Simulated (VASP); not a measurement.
Wanted: the native input for a VASP 6.6.1 run.

```
Task                   : relaxation of cell and atoms
Functional             : PBE
Potentials or basis    : VASP PAW PBE potentials, release 64 (Na_sv, Pd_sv_GW)
Cutoff                 : 1130 eV
k mesh                 : 6 × 6 × 6
Occupations            : gaussian, width 0.1 eV
Spin                   : no spin polarisation
Dipole correction      : no
Further INCAR settings : ALGO = Normal; EDIFF = 1e-07; IBRION = 2; EDIFFG = -0.04; NSW = 90; ISIF = 3
```

The structure of NaPd lies in POSCAR:

```
NaPd
1.0
    1.8710586083     -4.9368134226      0.0000000000
    1.8710586083      4.9368134226      0.0000000000
    0.0000000000      0.0000000000      3.7168326408
Na Pd
2 2
Direct
    0.8540000000      0.1460000000      0.7500000000
    0.1460000000      0.8540000000      0.2500000000
    0.5500000000      0.4500000000      0.7500000000
    0.4500000000      0.5500000000      0.2500000000
```

The input as run:

INCAR

```
SYSTEM = NaPd
PREC     = Accurate       ! precision mode
ENCUT    = 1130           ! plane-wave cutoff, eV
EDIFF    = 1E-7           ! SCF threshold, eV
ISMEAR   = 0              ! smearing method
SIGMA    = 0.1            ! smearing width, eV
LREAL    = .False.        ! projectors in reciprocal space
LASPH    = .True.         ! aspherical terms in the spheres
NELM     = 120            ! most SCF steps
ALGO     = Normal         ! electronic algorithm
ISIF     = 3              ! what is computed and relaxed
LWAVE    = .False.        ! write WAVECAR
LCHARG   = .False.        ! write CHGCAR
GGA      = PE             ! functional
IBRION   = 2              ! ionic algorithm
NSW      = 90             ! ionic steps
EDIFFG   = -0.04          ! ionic threshold
GGA_COMPAT= .False.      
NELMIN   = 4
```

KPOINTS

```
regular mesh
0
Gamma
  6 6 6
  0 0 0
```

Potentials or basis: VASP PAW PBE potentials, release 64 (Na_sv, Pd_sv_GW).

The run is started by

```console
$ cat potpaw_PBE.64/Na_sv/POTCAR potpaw_PBE.64/Pd_sv_GW/POTCAR > POTCAR
$ mpirun -np 1 vasp_std > vasp.out
```

Results of the run:

| Property | Result |
| --- | --- |
| Relaxed volume | 19.31 Å³/atom |
| Relaxed cell | a = 5.729 Å, b = 5.729 Å, c = 4.790 Å, α = 90.00°, β = 90.00°, γ = 150.57° |
| Space group after relaxing (to 0.1 Å) | Cmcm (No. 63) |
| Energy gained by relaxing | 995.6 meV/atom |
| Ionic steps | 32 |
| Pressure after relaxing | 0.0 GPa |
| Largest force after relaxing | 0.017 eV/Å |
| Band gap on the k mesh | zero (bands 27 and 28 overlap by 3.22 eV) |

Caveat: a cell axis changed by over 15 % at a fixed basis, so the end point is rough.

Run time: 100 min on 1 thread of Intel(R) Xeon(R) 6975P-C (Granite Rapids), with other jobs on the host, peak memory 0.74 GiB.
